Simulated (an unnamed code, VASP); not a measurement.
## Rb in VASP and in the unnamed code

```
Rb
1.0
    -2.80250    2.80250    2.80250
     2.80250   -2.80250    2.80250
     2.80250    2.80250   -2.80250
Rb
1
Cartesian
  0.0000 0.0000 0.0000
```

Alike in both runs: functional r2SCANh; dispersion D4; k mesh 5 × 5 × 5; occupations fermi-dirac, width 0.15 eV; non-collinear spin, spin-orbit coupling.

```csv
,VASP,unnamed code
version,VASP 6.6.1,unnamed code
potentials or method,"VASP PAW PBE potentials, release 64 (Rb_sv)",unnamed-code PAW
plane-wave cutoff (eV),440,500
valence electrons in the cell,9,9
task,single point,density of states
```

|  | VASP | unnamed code | unnamed code less VASP |
| --- | --- | --- | --- |
| pressure (GPa) | 0.2 | 0.2 | +0.01 |

VASP's potentials were made for PBE, not for r2SCANh.

Time and hardware:

|  | VASP | unnamed code |
| --- | --- | --- |
| wall time | not given | 101 s |
| run on | 1 core | 1 thread |
| processor | Intel Xeon Platinum 8488C (Sapphire Rapids) | Intel Xeon 6975P-C (Granite Rapids) |
| launch command | `mpirun -np 1 vasp_ncl > vasp.out` | `dft run input.yaml --threads 1 --pin off --max-ram 2560MiB --backend cpu --events-out ev --progress --plain --runs-dir out` |

Each run was timed once on a shared host, so it is rough. A run may also have computed things that aren't shown. The unnamed code was a development build.
